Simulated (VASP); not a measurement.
# ZrS (Pmmn) in VASP: single point with PBEsol

Aim: the single point of ZrS with PBEsol.

Program: VASP 6.6.1. These are calculated values, not measurements. Logs are shortened: lines on timing, memory, paths and dates and some standing lists are left out, and cuts for length are marked.

## 1. The cell of the first run

Symmetry: Pmmn, No. 59, orthorhombic system. Conventional cell: a = 3.653 Å, b = 5.166 Å, c = 13.959 Å, α = 90.00°, β = 90.00°, γ = 90.00°. Within 3.4 Å of Zr (site symmetry mm2) lie 6 S at 2.58 Å. Within 3.4 Å of Zr (site symmetry mm2) lie 6 S at 2.58 Å. Within 3.4 Å of Zr (site symmetry mm2) lie 4 S at 2.58 Å. S (site symmetry mm2) has 6 Zr at 2.58 Å within 3.4 Å. S (site symmetry mm2) has 6 Zr at 2.58 Å within 3.4 Å. Within 3.4 Å of S (site symmetry mm2) lie 4 Zr at 2.58 Å.

## 2. Single point, PBEsol (the distance across one plane changed)

Contents of INCAR:

```
SYSTEM = ZrS
PREC = Accurate
ENCUT = 520
EDIFF = 1E-6
ISMEAR = 0
SIGMA = 0.15
LREAL = .False.
LASPH = .True.
NELM = 80
ALGO = Normal
ISIF = 2
LWAVE = .False.
LCHARG = .False.
GGA = PS
NBANDS = 66
KPAR = 4
```

Contents of KPOINTS:

```
regular mesh
0
Gamma
  12 16 6
  0 0 0
```

Contents of POSCAR:

```
ZrS
1.0
    5.1661506999      0.0000000000      0.0000000000
    0.0000000000      2.5830753500     -2.5830753500
    0.0000000000      9.8705463935      9.8705463935
Zr S
6 6
Direct
    0.0000000000      0.0000000000      0.1962583713
    0.5000000000      0.5000000000      0.3271060086
    0.0000000000      0.0000000000      0.4579536460
    0.5000000000      0.5000000000      0.5888012833
    0.0000000000      0.0000000000      0.7196489207
    0.5000000000      0.5000000000      0.0654107339
    0.5000000000      0.0000000000      0.1962583713
    0.0000000000      0.5000000000      0.3271060086
    0.5000000000      0.0000000000      0.4579536460
    0.0000000000      0.5000000000      0.5888012833
    0.5000000000      0.0000000000      0.7196489207
    0.0000000000      0.5000000000      0.0654107339
```

Potentials or basis: VASP PAW PBE potentials, release 64 (Zr_sv, S).

Started as:

```sh
> cat potpaw_PBE.64/Zr_sv/POTCAR potpaw_PBE.64/S/POTCAR > POTCAR
> mpirun -np 4 vasp_std > vasp.out
```

OUTCAR:

```text
SYSTEM = ZrS
   PREC = Accurate
   ENCUT = 520
   EDIFF = 1E-6
   ISMEAR = 0
   LREAL = .False.
   LASPH = .True.
   NELM = 80
   ISIF = 2
   GGA = PS

 ion  position               nearest neighbor table
   1  0.000  0.000  0.196-   8 2.58   8 2.58   7 2.58   7 2.58  12 2.58  12 2.58   2 3.65   2 3.65
                             2 3.65   2 3.65   3 3.65   6 3.65   6 3.65   6 3.65   6 3.65
   2  0.500  0.500  0.327-   7 2.58   7 2.58   8 2.58   8 2.58   9 2.58   9 2.58   1 3.65   1 3.65
                             1 3.65   1 3.65   6 3.65   4 3.65   3 3.65   3 3.65   3 3.65   3 3.65
   3  0.000  0.000  0.458-  10 2.58  10 2.58   9 2.58   9 2.58   8 2.58   8 2.58   4 3.65   4 3.65
                             4 3.65   4 3.65   5 3.65   1 3.65   2 3.65   2 3.65   2 3.65   2 3.65
   4  0.500  0.500  0.589-   9 2.58   9 2.58  10 2.58  10 2.58  11 2.58  11 2.58   3 3.65   3 3.65
                             3 3.65   3 3.65   2 3.65   5 3.65   5 3.65   5 3.65   5 3.65
   5  0.000  0.000  0.720-  11 2.58  11 2.58  10 2.58  10 2.58   3 3.65   4 3.65   4 3.65   4 3.65
                             4 3.65
   6  0.500  0.500  0.065-  12 2.58  12 2.58   7 2.58   7 2.58   2 3.65   1 3.65   1 3.65   1 3.65
                             1 3.65
   7  0.500  0.000  0.196-   2 2.58   2 2.58   1 2.58   1 2.58   6 2.58   6 2.58
   8  0.000  0.500  0.327-   1 2.58   1 2.58   2 2.58   2 2.58   3 2.58   3 2.58
   9  0.500  0.000  0.458-   4 2.58   4 2.58   3 2.58   3 2.58   2 2.58   2 2.58
  10  0.000  0.500  0.589-   3 2.58   3 2.58   4 2.58   4 2.58   5 2.58   5 2.58
  11  0.500  0.000  0.720-   5 2.58   5 2.58   4 2.58   4 2.58
  12  0.000  0.500  0.065-   6 2.58   6 2.58   1 2.58   1 2.58

  LATTYP: Found a simple orthorhombic cell.
 ALAT       =     3.6530201926
 B/A-ratio  =     1.4142135623
 C/A-ratio  =     3.8212382746

  Lattice vectors:

 A1 = (   0.0000000000,  -2.5830753500,   2.5830753500)
 A2 = (   5.1661506999,   0.0000000000,   0.0000000000)
 A3 = (   0.0000000000,   9.8705463935,   9.8705463935)

Analysis of symmetry for initial positions (statically):
=====================================================================
 Subroutine PRICEL returns:
 Original cell was already a primitive cell.

 Routine SETGRP: Setting up the symmetry group for a
 simple orthorhombic supercell.

 Subroutine GETGRP returns: Found  8 space group operations
 (whereof  4 operations were pure point group operations)
 out of a pool of  8 trial point group operations.

The static configuration has the point symmetry C_2v.
 The point group associated with its full space group is D_2h.

Analysis of symmetry for dynamics (positions and initial velocities):
=====================================================================
 Subroutine PRICEL returns:
 Original cell was already a primitive cell.

 Routine SETGRP: Setting up the symmetry group for a
 simple orthorhombic supercell.

 Subroutine GETGRP returns: Found  8 space group operations
 (whereof  4 operations were pure point group operations)
 out of a pool of  8 trial point group operations.

The dynamic configuration has the point symmetry C_2v.
 The point group associated with its full space group is D_2h.

 Subroutine INISYM returns: Found  8 space group operations
 (whereof  4 operations are pure point group operations),
 and found     1 'primitive' translations

----------------------------------------------------------------------------------------

                                     Primitive cell

  volume of cell :     263.4361

  direct lattice vectors                    reciprocal lattice vectors
     5.166150700  0.000000000  0.000000000     0.193567718  0.000000000  0.000000000
     0.000000000  2.583075350 -2.583075350     0.000000000  0.193567718 -0.193567718
     0.000000000  9.870546393  9.870546393     0.000000000  0.050655757  0.050655757

  length of vectors
     5.166150700  3.653020193 13.959060578     0.193567718  0.273746092  0.071638059

  position of ions in fractional coordinates (direct lattice)
     0.000000000  0.000000000  0.196258371
     0.500000000  0.500000000  0.327106009
     0.000000000  0.000000000  0.457953646
     0.500000000  0.500000000  0.588801283
     0.000000000  0.000000000  0.719648921
     0.500000000  0.500000000  0.065410734
     0.500000000  0.000000000  0.196258371
     0.000000000  0.500000000  0.327106009
     0.500000000  0.000000000  0.457953646
[... 31 lines left out ...]
     0.000000000  0.012097982 -0.012097982     0.000000000  0.062500000  0.000000000
     0.000000000  0.008442626  0.008442626     0.000000000  0.000000000  0.166666667

  Length of vectors
     0.016130643  0.017109131  0.011939676

  Shift w.r.t. Gamma in fractional coordinates (k-lattice)
     0.000000000  0.000000000  0.000000000

 Subroutine IBZKPT returns following result:
 ===========================================

 Found    252 irreducible k-points:

 Following reciprocal coordinates:
            Coordinates               Weight
  0.000000  0.000000  0.000000      1.000000
  0.083333  0.000000  0.000000      2.000000
  0.166667  0.000000  0.000000      2.000000
  0.250000  0.000000  0.000000      2.000000
  0.333333  0.000000  0.000000      2.000000
  0.416667  0.000000  0.000000      2.000000
[... 16 lines left out ...]
  0.083333  0.187500  0.000000      4.000000
  0.166667  0.187500  0.000000      4.000000
 [... further k-points ...]
   k-points           NKPTS =    252   k-points in BZ     NKDIM =    252   number of bands    NBANDS=     66
   number of dos      NEDOS =    301   number of ions     NIONS =     12
   total plane-waves  NPLWV = 120960
   dimension x,y,z NGX =    40 NGY =   28 NGZ =  108
   dimension x,y,z NGXF=    80 NGYF=   56 NGZF=  216
   ions per type =               6   6
   NGX,Y,Z   is equivalent  to a cutoff of  12.87, 12.74, 12.86 a.u.
   NGXF,Y,Z  is equivalent  to a cutoff of  25.74, 25.49, 25.72 a.u.
 SYSTEM =  ZrS
   PREC   = accura    normal or accurate (medium, high low for compatibility)
   ISTART =      0    job   : 0-new  1-cont  2-samecut
   ICHARG =      2    charge: 1-file 2-atom 10-const
   ISPIN  =      1    spin polarized calculation?
   LNONCOLLINEAR =      F non collinear calculations
   LSORBIT =      F    spin-orbit coupling
   LASPH  =      T    aspherical Exc in radial PAW
   ENCUT  =  520.0 eV  38.22 Ry    6.18 a.u.   9.61  6.79 25.95*2*pi/ulx,y,z
   NELM   =     80;   NELMIN=  2; NELMDL= -5     # of ELM steps
   EDIFF  = 0.1E-05   stopping-criterion for ELM
   LREAL  =      F    real-space projection
   EDIFFG = 0.1E-04   stopping-criterion for IOM
   NSW    =      0    number of steps for IOM
   IBRION =     -1    ionic relax: 0-MD 1-quasi-New 2-CG
   NFREE  =      0    steps in history (QN), initial steepest desc. (CG)
   ISIF   =      2    stress and relaxation
   ISYM   =      2    0-nonsym 1-usesym 2-fastsym
   POTIM  = 0.5000    time-step for ionic-motion
   TEBEG  =    0.0;   TEEND  =   0.0 temperature during run
   PSTRESS=    0.0 pullay stress
   NELECT =     108.0000    total number of electrons
   NUPDOWN=      -1.0000    fix difference up-down
   EMIN   =  10.00;   EMAX   =-10.00  energy-range for DOS
   EFERMI =   0.00;   METHOD = LEGACY
   ISMEAR =     0;   SIGMA  =   0.15  broadening in eV -4-tet -1-fermi 0-gaus
   EFERMI_NEDOS =   21; number of points for ismear=-14 and -15
   IALGO  =     38    algorithm
   IMIX   =      4    mixing-type and parameters
     AMIX     =   0.40;   BMIX     =  1.00
     AMIX_MAG =   1.60;   BMIX_MAG =  1.00
  volume/ion in A,a.u.               =      21.95       148.15
  Fermi-wavevector in a.u.,A,eV,Ry     =   1.216161  2.298211 20.123655  1.479047
  Thomas-Fermi vector in A             =   2.351524
   LORBIT       =      0    0 simple, 1 ext, 2 COOP (PROOUT), +10 PAW based schemes
   GGA     = PS    functional components
   LHFCALC =     F    Hartree Fock is set to
   AEXX    =    0.0000 exact exchange contribution
   IVDW    =     0    specifies the selected vdW correction
   LEPSILON=     F    determine dielectric tensor
   LRPA    =     F    only Hartree local field effects (RPA)
 non-spin polarized calculation
 Gauss-broadening in eV      SIGMA  =   0.15
  energy-cutoff  :      520.00
  volume of cell :      263.44
 maximum number of plane-waves:      7140
 NGX is ok and might be reduce to    40

 number of electron     108.0000005 magnetization

 Free energy of the ion-electron system (eV)
  ---------------------------------------------------
  ext. energy  EPLUGINS =         0.00000000
  ---------------------------------------------------
  free energy    TOTEN  =       -96.21268309 eV

  energy without entropy =      -96.10460396  energy(sigma->0) =      -96.15864352

 E-fermi :   7.9292     XC(G=0): -10.1542

 val. band max:        7.9263838788   @ k =   0.1667   0.2500   0.1667
 cond. band min:       7.9300616899   @ k =   0.2500   0.5000   0.0000
 fundamental gap:      0.0036778110
 Fermi energy:         7.9291691327

 k-point     1 :       0.0000    0.0000    0.0000
  band No.  band energies     occupation
      1     -41.9406      2.00000
      2     -41.9405      2.00000
      3     -41.8710      2.00000
      4     -41.8484      2.00000
      5     -41.6937      2.00000
      6     -41.6930      2.00000
[... 1645 lines left out ...]
     65       9.3994      0.00000
     66       9.7024      0.00000

 [... further k-points ...]

------------------------ aborting loop because EDIFF is reached ----------------------------------------

  FORCE on cell =-STRESS in cart. coord.  units (eV):
  Direction    XX          YY          ZZ          XY          YZ          ZX
  --------------------------------------------------------------------------------------
  -------------------------------------------------------------------------------------
  Total       -7.9145129     -4.6196364     -4.6196364      0.0000000      0.3742803      0.0000000
  in kB      -48.1348297    -28.0959060    -28.0959060      0.0000000      2.2763144      0.0000000
  external PRESSURE =     -34.7755472 kB  Pullay stress =       0.0000000 kB

 VOLUME and BASIS-vectors are now :
 -----------------------------------------------------------------------------
  energy-cutoff  :      520.00
  volume of cell :      263.44
      direct lattice vectors                 reciprocal lattice vectors
     5.166150700  0.000000000  0.000000000     0.193567718  0.000000000  0.000000000
     0.000000000  2.583075350 -2.583075350     0.000000000  0.193567718 -0.193567718
     0.000000000  9.870546393  9.870546393     0.000000000  0.050655757  0.050655757

 POSITION                                       TOTAL-FORCE (eV/Angst)
 -----------------------------------------------------------------------------------
      0.00000      1.93718      1.93718         0.000000     -0.060597     -0.060597
      2.58308      4.52025      1.93718         0.000000      0.040563      0.040563
      0.00000      4.52025      4.52025         0.000000     -0.040563     -0.040563
      2.58308      7.10333      4.52025         0.000000      0.060597      0.060597
      0.00000      7.10333      7.10333         0.000000     -1.307194     -1.307194
      2.58308      1.93718     -0.64590         0.000000      1.307194      1.307194
      2.58308      1.93718      1.93718         0.000000     -0.668346     -0.668346
      0.00000      4.52025      1.93718         0.000000      0.140315      0.140315
      2.58308      4.52025      4.52025         0.000000     -0.140315     -0.140315
      0.00000      7.10333      4.52025         0.000000      0.668346      0.668346
      2.58308      7.10333      7.10333         0.000000      0.827640      0.827640
      0.00000      1.93718     -0.64590         0.000000     -0.827640     -0.827640
 -----------------------------------------------------------------------------------
    total drift:                                0.000000     -0.000005     -0.000005

  FREE ENERGIE OF THE ION-ELECTRON SYSTEM (eV)
  ---------------------------------------------------
  free  energy   TOTEN  =       -96.2126830894 eV

  energy  without entropy=      -96.1046039583  energy(sigma->0) =      -96.15864352
```

Wall time 34 min (4 MPI ranks of Intel Xeon Platinum 8259CL at 2.50GHz (Skylake/Cascade Lake), shared host); peak memory 2.5 GiB.

Results:

```yaml
Free_energy: -96.2127 eV
Pressure: -3.5 GPa
Largest_force: 1.849 eV/Å
Band_gap_on_the_k_mesh: zero (bands 54 and 55 overlap by 1.26 eV)
```

Forces in eV/Å, atoms in the order of the input:
```
Zr   0.000 -0.061 -0.061
Zr   0.000  0.041  0.041
Zr   0.000 -0.041 -0.041
Zr   0.000  0.061  0.061
Zr   0.000 -1.307 -1.307
Zr   0.000  1.307  1.307
S    0.000 -0.668 -0.668
S    0.000  0.140  0.140
S    0.000 -0.140 -0.140
S    0.000  0.668  0.668
S    0.000  0.828  0.828
S    0.000 -0.828 -0.828
```

Levels at points of the mesh, in eV from the Fermi level:
```csv
k point,band 51,band 52,band 53,band 54,band 55,band 56,band 57,band 58
"(0.00, 0.00, 0.00)",-1.24,-1.09,-0.95,-0.68,-0.60,-0.42,0.05,0.11
"(0.50, 0.00, 0.00)",-0.61,-0.61,0.11,0.11,0.41,0.41,1.02,1.02
"(0.00, 0.50, 0.00)",-1.63,-1.63,-0.23,-0.23,0.30,0.30,0.86,0.86
"(0.50, 0.50, 0.00)",0.26,0.26,0.42,0.42,0.91,0.91,0.95,0.95
"(0.00, 0.00, 0.50)",-1.24,-1.05,-0.70,-0.60,-0.52,-0.40,-0.26,0.07
"(0.50, 0.00, 0.50)",-0.61,-0.61,0.19,0.19,0.42,0.42,0.92,0.92
"(0.00, 0.50, 0.50)",-1.61,-1.61,-0.27,-0.27,0.22,0.22,1.01,1.01
"(0.50, 0.50, 0.50)",0.27,0.27,0.37,0.37,0.94,0.94,0.97,0.97
```

Caveat: the cell differs from its parent crystal (the distance across one plane changed); the cell stands under tension; the PAW data sets were made with another functional, which shifts forces and pressure a little.
